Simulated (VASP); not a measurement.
# H14SO6 in VASP: a series of runs

The runs below take H14SO6 through single point, with LDA.

All numbers are computed with VASP 6.6.1; they aren't measurements. Logs are shortened: lines on timing, memory, paths and dates and some standing lists are left out, and cuts for length are marked.

## (1) The cell of the first run

The cell holds a disordered packing, 21 atoms: a = 6.214 Å, b = 6.214 Å, c = 6.214 Å, α = 90.00°, β = 90.00°, γ = 90.00°.

## (2) Single point, LDA

Contents of INCAR:

```
PREC     = Accurate       # precision mode
ENCUT    = 520            # plane-wave cutoff, eV
EDIFF    = 1E-6           # SCF threshold, eV
ISMEAR   = -1             # smearing method
SIGMA    = 0.02           # smearing width, eV
LREAL    = Auto         
LASPH    = True           # aspherical terms in the spheres
NELM     = 80             # most SCF steps
ALGO     = Normal         # electronic algorithm
ISIF     = 2              # what is computed and relaxed
LWAVE    = False          # write WAVECAR
LCHARG   = False          # write CHGCAR
GGA      = CA             # functional
NBANDS   = 44             # bands
```

Contents of KPOINTS:

```
regular mesh
0
Gamma
  1 1 1
```

Contents of POSCAR:

```
H14SO6
1.0
    6.2144650000      0.0000000000      0.0000000000
    0.0000000000      6.2144650000      0.0000000000
    0.0000000000      0.0000000000      6.2144650000
O H S
6 14 1
Direct
    0.3259492169      0.6849825367      0.5000430447
    0.3351696405      0.4352265239      0.9265318897
    0.5014269129      0.7786832817      0.9100381127
    0.0619200527      0.5113392706      0.2207269652
    0.5937598812      0.0541478631      0.4730415249
    0.8603154093      0.8544581070      0.1183207243
    0.3366017831      0.8491479154      0.5566529058
    0.4792367485      0.6049756496      0.4763885548
    0.3769753309      0.3825268949      0.7841865712
    0.4075008870      0.6010976005      0.9402096560
    0.6296439034      0.8021285823      1.0295978817
    0.5719076381      0.7560586470      0.7657618154
    0.1623309488      0.5967207153      0.3035176801
    0.1462233676      0.4668623928      0.0826941659
    0.7169724184      0.1038062005      0.5812085192
    0.6851273601      0.0077400066      0.3393373364
    0.9650066418      0.9353983006      0.0359644796
    0.9478531137      0.6856101048      0.1566506530
    0.7211883887      0.5160701686      0.7830118924
    1.0345862435      0.5342052775      0.7840256563
    0.8829239524      0.5145092940      0.6393148887
```

Potentials or basis: VASP PAW LDA potentials, release 64 (O, H, S).

Run with:

```bash
$ cat potpaw_LDA.64/O/POTCAR potpaw_LDA.64/H/POTCAR potpaw_LDA.64/S/POTCAR > POTCAR
$ mpirun -np 1 vasp_gam > vasp.out
```

OUTCAR:

```text
PREC = Accurate
   ENCUT = 520
   EDIFF = 1E-6
   ISMEAR = -1
   LREAL = Auto
   LASPH = True
   NELM = 80
   ISIF = 2
   GGA = CA

 ion  position               nearest neighbor table
   1  0.326  0.685  0.500-   7 1.08   8 1.08
   2  0.335  0.435  0.927-   9 0.98  10 1.13
   3  0.501  0.779  0.910-  12 1.01  11 1.10  10 1.26
   4  0.062  0.511  0.221-  13 0.97  14 1.04  18 1.35
   5  0.594  0.054  0.473-  16 1.05  15 1.06
   6  0.860  0.854  0.118-  17 0.97  18 1.21
   7  0.337  0.849  0.557-   1 1.08
   8  0.479  0.605  0.476-   1 1.08
   9  0.377  0.383  0.784-   2 0.98
  10  0.408  0.601  0.940-   2 1.13   3 1.26
  11  0.630  0.802  0.030-   3 1.10
  12  0.572  0.756  0.766-   3 1.01
  13  0.162  0.597  0.304-   4 0.97
  14  0.146  0.467  0.083-   4 1.04
  15  0.717  0.104  0.581-   5 1.06
  16  0.685  0.008  0.339-   5 1.05
  17  0.965  0.935  0.036-   6 0.97
  18  0.948  0.686  0.157-   6 1.21   4 1.35
  19  0.721  0.516  0.783-  21 1.34
  20  0.035  0.534  0.784-  21 1.31
  21  0.883  0.515  0.639-  20 1.31  19 1.34

  LATTYP: Found a simple cubic cell.
 ALAT       =     6.2144650000

  Lattice vectors:

 A1 = (   6.2144650000,   0.0000000000,   0.0000000000)
 A2 = (   0.0000000000,   6.2144650000,   0.0000000000)
 A3 = (   0.0000000000,   0.0000000000,   6.2144650000)

Analysis of symmetry for initial positions (statically):
=====================================================================
 Subroutine PRICEL returns:
 Original cell was already a primitive cell.

 Routine SETGRP: Setting up the symmetry group for a
 simple cubic supercell.

 Subroutine GETGRP returns: Found  1 space group operations
 (whereof  1 operations were pure point group operations)
 out of a pool of 48 trial point group operations.

The static configuration has the point symmetry C_1 .

Analysis of symmetry for dynamics (positions and initial velocities):
=====================================================================
 Subroutine PRICEL returns:
 Original cell was already a primitive cell.

 Routine SETGRP: Setting up the symmetry group for a
 simple cubic supercell.

 Subroutine GETGRP returns: Found  1 space group operations
 (whereof  1 operations were pure point group operations)
 out of a pool of 48 trial point group operations.

The dynamic configuration has the point symmetry C_1 .

 Subroutine INISYM returns: Found  1 space group operations
 (whereof  1 operations are pure point group operations),
 and found     1 'primitive' translations

----------------------------------------------------------------------------------------

                                     Primitive cell

  volume of cell :     240.0000

  direct lattice vectors                    reciprocal lattice vectors
     6.214465000  0.000000000  0.000000000     0.160914898  0.000000000  0.000000000
     0.000000000  6.214465000  0.000000000     0.000000000  0.160914898  0.000000000
     0.000000000  0.000000000  6.214465000     0.000000000  0.000000000  0.160914898

  length of vectors
     6.214465000  6.214465000  6.214465000     0.160914898  0.160914898  0.160914898

  position of ions in fractional coordinates (direct lattice)
     0.325949217  0.684982537  0.500043045
     0.335169640  0.435226524  0.926531890
     0.501426913  0.778683282  0.910038113
     0.061920053  0.511339271  0.220726965
     0.593759881  0.054147863  0.473041525
     0.860315409  0.854458107  0.118320724
[... 13 lines left out ...]
     0.034586244  0.534205277  0.784025656
     0.882923952  0.514509294  0.639314889

  ion indices of the primitive-cell ions
   primitive index   ion index
                 1           1
                 2           2
                 3           3
                 4           4
                 5           5
                 6           6
[... 13 lines left out ...]
                20          20
                21          21

----------------------------------------------------------------------------------------

 KPOINTS: regular mesh

Automatic generation of k-mesh.
 Grid dimensions read from file:
 generate k-points for:    1    1    1

 Generating k-lattice:

  Cartesian coordinates                     Fractional coordinates (reciprocal lattice)
     0.160914898  0.000000000  0.000000000     1.000000000  0.000000000  0.000000000
     0.000000000  0.160914898  0.000000000     0.000000000  1.000000000  0.000000000
     0.000000000  0.000000000  0.160914898     0.000000000  0.000000000  1.000000000

  Length of vectors
     0.160914898  0.160914898  0.160914898

  Shift w.r.t. Gamma in fractional coordinates (k-lattice)
     0.000000000  0.000000000  0.000000000

 Subroutine IBZKPT returns following result:
 ===========================================

 Found      1 irreducible k-points:

 Following reciprocal coordinates:
            Coordinates               Weight
  0.000000  0.000000  0.000000      1.000000
   k-points           NKPTS =      1   k-points in BZ     NKDIM =      1   number of bands    NBANDS=     44
   number of dos      NEDOS =    301   number of ions     NIONS =     21
   total plane-waves  NPLWV = 110592
   dimension x,y,z NGX =    48 NGY =   48 NGZ =   48
   dimension x,y,z NGXF=    96 NGYF=   96 NGZF=   96
   ions per type =               6  14   1
   NGX,Y,Z   is equivalent  to a cutoff of  12.84, 12.84, 12.84 a.u.
   NGXF,Y,Z  is equivalent  to a cutoff of  25.68, 25.68, 25.68 a.u.
 SYSTEM =  unknown system
   PREC   = accura    normal or accurate (medium, high low for compatibility)
   ISTART =      0    job   : 0-new  1-cont  2-samecut
   ICHARG =      2    charge: 1-file 2-atom 10-const
   ISPIN  =      1    spin polarized calculation?
   LNONCOLLINEAR =      F non collinear calculations
   LSORBIT =      F    spin-orbit coupling
   LASPH  =      T    aspherical Exc in radial PAW
   ENCUT  =  520.0 eV  38.22 Ry    6.18 a.u.  11.55 11.55 11.55*2*pi/ulx,y,z
   NELM   =     80;   NELMIN=  2; NELMDL= -5     # of ELM steps
   EDIFF  = 0.1E-05   stopping-criterion for ELM
   LREAL  =      T    real-space projection
   EDIFFG = 0.1E-04   stopping-criterion for IOM
   NSW    =      0    number of steps for IOM
   IBRION =     -1    ionic relax: 0-MD 1-quasi-New 2-CG
   NFREE  =      0    steps in history (QN), initial steepest desc. (CG)
   ISIF   =      2    stress and relaxation
   ISYM   =      2    0-nonsym 1-usesym 2-fastsym
   POTIM  = 0.5000    time-step for ionic-motion
   TEBEG  =    0.0;   TEEND  =   0.0 temperature during run
   PSTRESS=    0.0 pullay stress
   NELECT =      56.0000    total number of electrons
   NUPDOWN=      -1.0000    fix difference up-down
   EMIN   =  10.00;   EMAX   =-10.00  energy-range for DOS
   EFERMI =   0.00;   METHOD = LEGACY
   ISMEAR =    -1;   SIGMA  =   0.02  broadening in eV -4-tet -1-fermi 0-gaus
   EFERMI_NEDOS =   21; number of points for ismear=-14 and -15
   IALGO  =     38    algorithm
   IMIX   =      4    mixing-type and parameters
     AMIX     =   0.40;   BMIX     =  1.00
     AMIX_MAG =   1.60;   BMIX_MAG =  1.00
  volume/ion in A,a.u.               =      11.43        77.12
  Fermi-wavevector in a.u.,A,eV,Ry     =   1.007861  1.904580 13.820564  1.015783
  Thomas-Fermi vector in A             =   2.140692
   LORBIT       =      0    0 simple, 1 ext, 2 COOP (PROOUT), +10 PAW based schemes
   GGA     = CA    functional components
   LHFCALC =     F    Hartree Fock is set to
   AEXX    =    0.0000 exact exchange contribution
   IVDW    =     0    specifies the selected vdW correction
   LEPSILON=     F    determine dielectric tensor
   LRPA    =     F    only Hartree local field effects (RPA)
 non-spin polarized calculation
  energy-cutoff  :      520.00
  volume of cell :      240.00
 maximum number of plane-waves:      3226
 NGX is ok and might be reduce to    48
   NGX = 23   NGY = 23   NGZ = 23

 number of electron      56.0000014 magnetization

 Free energy of the ion-electron system (eV)
  ---------------------------------------------------
  ext. energy  EPLUGINS =         0.00000000
  ---------------------------------------------------
  free energy    TOTEN  =      -103.02074577 eV

  energy without entropy =     -103.02074577  energy(sigma->0) =     -103.02074577

 E-fermi :  -2.5035     XC(G=0):  -7.0734

 val. band max:       -3.0687056390   @ k =   0.0000   0.0000   0.0000
 cond. band min:       0.4359296756   @ k =   0.0000   0.0000   0.0000
 fundamental gap:      3.5046353146
 Fermi energy:        -2.5035245513

 k-point     1 :       0.0000    0.0000    0.0000
  band No.  band energies     occupation
      1     -22.4138      2.00000
      2     -21.9748      2.00000
      3     -21.2878      2.00000
      4     -20.9525      2.00000
      5     -20.7493      2.00000
      6     -20.3494      2.00000
[... 32 lines left out ...]
     39       5.8926      0.00000
     40       6.3818      0.00000
 [bands above 40 left out]

------------------------ aborting loop because EDIFF is reached ----------------------------------------

  FORCE on cell =-STRESS in cart. coord.  units (eV):
  Direction    XX          YY          ZZ          XY          YZ          ZX
  --------------------------------------------------------------------------------------
  -------------------------------------------------------------------------------------
  Total       -6.5266861     -5.5635902     -2.7486942      4.1505829     -2.3304082      1.0688128
  in kB      -43.5704524    -37.1410757    -18.3495650     27.7082077    -15.5571965      7.1351150
  external PRESSURE =     -33.0203644 kB  Pullay stress =       0.0000000 kB

 VOLUME and BASIS-vectors are now :
 -----------------------------------------------------------------------------
  energy-cutoff  :      520.00
  volume of cell :      240.00
      direct lattice vectors                 reciprocal lattice vectors
     6.214465000  0.000000000  0.000000000     0.160914898  0.000000000  0.000000000
     0.000000000  6.214465000  0.000000000     0.000000000  0.160914898  0.000000000
     0.000000000  0.000000000  6.214465000     0.000000000  0.000000000  0.160914898

 POSITION                                       TOTAL-FORCE (eV/Angst)
 -----------------------------------------------------------------------------------
      2.02560      4.25680      3.10750         2.056044      0.656819      0.343061
      2.08290      2.70470      5.75790        -0.300149      0.174810      0.361467
      3.11610      4.83910      5.65540         1.704595      0.888651      0.785841
      0.38480      3.17770      1.37170        -1.055210     -0.007275     -2.320082
      3.68990      0.33650      2.93970         3.081306      0.218090      0.516368
      5.34640      5.31000      0.73530        -0.273984     -1.786709      0.847205
[... 13 lines left out ...]
      0.21493      3.31980      4.87230         1.037287      0.148178      0.971363
      5.48690      3.19740      3.97300        -1.304394     -0.351646     -1.250453
 -----------------------------------------------------------------------------------
    total drift:                                0.008741     -0.001197     -0.006475

  FREE ENERGIE OF THE ION-ELECTRON SYSTEM (eV)
  ---------------------------------------------------
  free  energy   TOTEN  =      -103.0207457696 eV

  energy  without entropy=     -103.0207457696  energy(sigma->0) =     -103.02074577
```

Wall time 28 s (1 thread of Intel Xeon 8259CL, shared host); peak memory 0.24 GiB.

Results:

| Property | Result |
| --- | --- |
| Free energy | -103.0207 eV |
| Pressure | -3.3 GPa |
| Largest force | 3.536 eV/Å |

Forces on the atoms (eV/Å):
```
O    2.056  0.657  0.343
O   -0.300  0.175  0.361
O    1.705  0.889  0.786
O   -1.055 -0.007 -2.320
O    3.081  0.218  0.516
O   -0.274 -1.787  0.847
H    0.888 -2.957 -1.391
H   -2.660  2.285  0.456
H   -0.369 -0.105  0.137
H   -0.375 -1.058 -0.464
H   -0.271  0.241 -1.794
H   -0.147  0.598  1.014
H    1.237  0.555  1.330
H    0.119 -0.216  0.626
H   -2.057 -0.611 -1.836
H   -0.877  0.340  1.361
H    0.018  0.327 -0.234
H   -0.538  0.900  0.071
H    0.088 -0.239  0.469
H    1.037  0.148  0.971
S   -1.304 -0.352 -1.250
```

Stress tensor (GPa, compression positive):
```
-4.36  2.77  0.71
 2.77 -3.71 -1.56
 0.71 -1.56 -1.83
```

Caveat: the k points lie up to 1.01 Å⁻¹ apart.

[end of part 1 of 2]
